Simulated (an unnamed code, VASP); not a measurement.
BiB in VASP and in the unnamed code

```
B Bi
1.0
     0.00000    2.41127    2.41127
     2.41127    0.00000    2.41127
     2.41127    2.41127    0.00000
B Bi
1 1
Direct
  0.00000 0.00000 0.00000
  0.50000 0.50000 0.50000
```

Alike in both runs: task relaxation of cell and atoms; functional PBE; k mesh 14 × 14 × 14; occupations fermi-dirac, width 0.1 eV; no spin polarisation.

|  | VASP | unnamed code |
| --- | --- | --- |
| version | VASP 6.6.1 | unnamed code |
| potentials or method | VASP PAW PBE potentials, release 64 (B, Bi_d) | PAW with the unnamed code's default frozen-core files, scalar-relativistic |
| plane-wave cutoff (eV) | 600 | 420 |
| valence electrons in the cell | 18 | 18 |

```csv
,VASP,unnamed code,unnamed code less VASP
relaxed volume (Å³/atom),18.37,18.37,+0.001
relaxed cell length with the largest relative difference (Å),3.732,3.732,+0.0001
```

Spin-orbit coupling is off throughout. Noted on VASP's run: the volume moved by over 15 %.

Run times:

|  | VASP | unnamed code |
| --- | --- | --- |
| wall time | not given | 8 s |
| run on | 1 core | 1 thread |
| processor | Intel Xeon 6975P-C (Granite Rapids) | Intel Xeon 6975P-C (Granite Rapids) |
| launch command | `mpirun -np 1 vasp_std > vasp.out` | `dft run input.yaml --threads 1 --pin off --max-ram 3584MiB --backend cpu --events-out ev --progress --plain --runs-dir out` |

Each time is that of a single run on a shared host, so it is rough. The unnamed code's time covers its whole relaxation, of 8 steps. The unnamed code was a development build.
